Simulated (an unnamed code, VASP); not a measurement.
TiN: VASP beside the unnamed code

```xyz
2
Lattice="0.0000 2.0866 2.0866 2.0866 0.0000 2.0866 2.0866 2.0866 0.0000" Properties=species:S:1:pos:R:3 pbc="T T T"
Ti    0.0000    0.0000    0.0000
N     2.0866    2.0866    2.0866
```

Alike in both runs: functional LDA; k mesh 18 × 18 × 18; occupations fermi-dirac, width 0.15 eV; no spin polarisation.

The unnamed code relaxed the structure, and its values are those at the end. VASP's run is a single point on that final structure, the one shown.

|  | VASP | unnamed code |
| --- | --- | --- |
| version | VASP 6.6.1 | unnamed code |
| potentials or method | VASP PAW LDA potentials, release 64 (Ti_sv, N), cutoff 520 eV | scalar-relativistic, plane waves, PAW |
| valence electrons in the cell | 17 | 17 |

```csv
,VASP,unnamed code,unnamed code less VASP
gap on the k mesh at the Fermi level (eV),none,none,-
pressure (GPa),1.0,0.0,-1.03
```

LDA's correlation is that of Perdew and Zunger in VASP and of Perdew and Wang (1992) in the unnamed code. A gap of «none» marks a metal or a gap that the smearing closes.

Time and hardware:

- unnamed code: 2.8 s of wall time on 4 threads of an Intel Xeon 6975P-C (Granite Rapids), started by `dft run input.yaml --threads 4 --pin off --max-ram 10240MiB --backend cpu --events-out ev --progress --plain --runs-dir out`.

Each run was timed once on a host shared with other jobs, which can slow it. The unnamed code's time covers its whole relaxation, of 4 steps. The unnamed code was a development build.
